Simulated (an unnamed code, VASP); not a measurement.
## In2SiS in VASP and in the unnamed code

```
In Si S
1.0
     4.36294    0.00000    0.00000
    -2.18147    3.77841    0.00000
     0.00000    0.00000    6.89992
In Si S
2 1 1
Cartesian
  0.0000 0.0000 6.2161
  2.1815 1.2595 2.4794
  2.1815 1.2595 6.7722
  0.0000 0.0000 3.5071
```

Change from the starting cell: species swapped into the MnCdSe2 type (P3m1, No. 156).

Alike in both runs: functional PBE; k mesh 4 × 4 × 2; occupations gaussian, width 0.15 eV; no spin polarisation.

The unnamed code relaxed the structure, and its values are those at the end. VASP's run is a single point on that final structure, the one shown.

```csv
,VASP,unnamed code
version,VASP 6.6.1,unnamed code
potentials or method,"VASP PAW PBE potentials, release 64 (In_d, Si, S)","scalar-relativistic, plane waves, PAW"
plane-wave cutoff (eV),500,420
valence electrons in the cell,36,36
```

VASP gave:

- gap on the k mesh at the Fermi level (eV): none
- pressure (GPa): -0.1
- rms of the force components (eV/Å): 0.011

Estimate the unnamed code's values.

gap on the k mesh at the Fermi level (eV): none; pressure (GPa): -0.1; rms of the force components (eV/Å): 0.010.

A gap of «none» marks a metal or a gap that the smearing closes. With one functional, cell and mesh, what is left measures potentials, basis and numerics.

The k mesh is coarse, so the values compare programs but aren't converged.

How long it took:

- unnamed code: 6.3 s of wall time on 1 thread of an Intel Xeon Platinum 8488C (Sapphire Rapids), started by `dft run input.yaml --threads 1 --pin off --max-ram 2560MiB --backend cpu --events-out ev --progress --plain --runs-dir out`.

Each time is that of a single run on a shared host, so it is rough. The unnamed code's time covers its whole relaxation, of 4 steps. The unnamed code was a development build.
